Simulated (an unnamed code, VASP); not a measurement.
## Two plane-wave programs on SbP

POSCAR

```
SbP
1.0
    3.4830561628      0.0000000000      0.0000000000
    0.0000000000      3.4830561628      0.0000000000
    0.0000000000      0.0000000000      3.3902637242
Sb P
1 1
Direct
    0.5000000000      0.5000000000      0.5000000000
    0.0000000000      0.0000000000      0.0000000000
```

The input INCAR.step1:

```
SYSTEM = SbP
ALGO = Normal
EDIFF = 1E-4
ENCUT = 600
GGA = PE
ISMEAR = 0
LASPH = .True.
LCHARG = .False.
LREAL = .False.
LWAVE = .True.
NELM = 100
PREC = Accurate
SIGMA = 0.1
```

INCAR.step2

```
SYSTEM = SbP
ALGO = Normal
EDIFF = 1E-6
EDIFFG = -0.04
ENCUT = 600
IBRION = 2
ISIF = 3
ISMEAR = 0
ISTART = 1
LASPH = .True.
LCHARG = .False.
LMIXTAU = .True.
LREAL = .False.
LWAVE = .False.
METAGGA = R2SCAN
NELM = 100
NSW = 90
PREC = Accurate
SIGMA = 0.1
```

The input KPOINTS:

```
k-points
0
Gamma
  6 6 6
  0 0 0
```

Input for the unnamed code:

```yaml
crystal:
  lattice:
    - [3.4830561628, 0.0, 0.0]
    - [0.0, 3.4830561628, 0.0]
    - [0.0, 0.0, 3.3902637242]
  atoms:
    - { symbol: Sb, position: [0.5, 0.5, 0.5] }
    - { symbol: P, position: [0.0, 0.0, 0.0] }
basis:
  ecutwfc: 500
kpoints:
  mp_grid: { grid: [6, 6, 6] }
hamiltonian:
  xc: r2scan
scf:
  occupations: { method: gaussian, width: 0.1 }
  lower_state_search: "off"
output:
  forces: true
  stress: true
  eigenvalues: true
relax:
  adjacent_minimum: "off"
  f_tol: 0.04
  max_steps: 70
  cell: { stress_tol: 0.4 }
```

Alike in both runs: task relaxation of cell and atoms; functional r2SCAN; k mesh 6 × 6 × 6; occupations gaussian, width 0.1 eV; no spin polarisation.

```csv
,VASP,unnamed code
version,VASP 6.6.1,unnamed code
potentials or method,"VASP PAW PBE potentials, release 64 (Sb, P)","scalar-relativistic, plane waves, PAW"
plane-wave cutoff (eV),600,500
valence electrons in the cell,10,20
```

```csv
,VASP,unnamed code,unnamed code less VASP
"gap on the k mesh at the Fermi level, each at its own relaxed structure (eV)",none,none,-
relaxed volume (Å³/atom),20.67,20.73,+0.055
relaxed length of the cell vector where the two differ most in proportion (Å),3.568,3.572,+0.0037
```

VASP's potentials were made for PBE, not for r2SCAN. A gap of «none» marks a metal or a gap that the smearing closes. VASP's potentials hold 10 valence electrons a cell and the unnamed code's 20, so a difference there can come from the potentials and not from the codes.

Neither program's run includes spin-orbit coupling.

Time and hardware:

|  | unnamed code | VASP |
| --- | --- | --- |
| wall time | 7.4 s | not given |
| run on | 1 thread | 1 core |
| processor | AMD EPYC 9B45 (Zen 5) | Intel Xeon 8259CL |
| launch command | `dft run input.yaml --threads 1 --pin off --max-ram 2560MiB --backend cpu --events-out ev --progress --plain --runs-dir out` | `mpirun -np 1 vasp_std > vasp.out` |

Each run was timed once on a host shared with other jobs, which can slow it. The unnamed code's time covers its whole relaxation, of 5 steps. The unnamed code was a development build.
